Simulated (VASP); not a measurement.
Here is a VASP 6.6.1 calculation.

The input INCAR:

```
ALGO = Normal
EDIFF = 1E-6
ENCUT = 600
GGA_COMPAT = False
ISIF = 2
ISMEAR = 0
LASPH = True
LCHARG = False
LREAL = False
LWAVE = False
NBANDS = 60
NELM = 120
PREC = Accurate
SIGMA = 0.02
```

File KPOINTS:

```
k-points
0
Gamma
  4 6 4
```

POSCAR

```
CaF2
1.0
    5.5138707794      0.0000000000      0.0000000000
    0.0000000000      3.3179896390      0.0000000000
    0.0000000000      0.0000000000      6.6294400351
Ca F
4 8
Direct
    0.2495290963      0.2500000000      0.8799616540
    0.7504709037      0.7500000000      0.1200383460
    0.7495290963      0.2500000000      0.6200383460
    0.2504709037      0.7500000000      0.3799616540
    0.4691935591      0.2500000000      0.1731870890
    0.5308064409      0.7500000000      0.8268129110
    0.9691935591      0.2500000000      0.3268129110
    0.0308064409      0.7500000000      0.6731870890
    0.6458095285      0.7500000000      0.4315819936
    0.3541904715      0.2500000000      0.5684180064
    0.1458095285      0.7500000000      0.0684180064
    0.8541904715      0.2500000000      0.9315819936
```

Potentials or basis: VASP PAW LDA potentials, release 64 (Ca_sv, F).

Run with:

```sh
$ cat potpaw_LDA.64/Ca_sv/POTCAR potpaw_LDA.64/F/POTCAR > POTCAR
$ mpirun -np 1 vasp_std > vasp.out
```

(1) Estimate the pressure.

(2) Predict the largest force.

(3) What does it give for the band gap on the k mesh?

Results:

(1) 18.6 GPa.

(2) 0.028 eV/Å.

(3) 8.12 eV.

Caveat: the cell stands under pressure.

The LDA single point behind this (12 atoms in its input) took 6.4 min (wall time) on one MPI rank of virtual AMD Turin. The host was shared, so the time is rough.
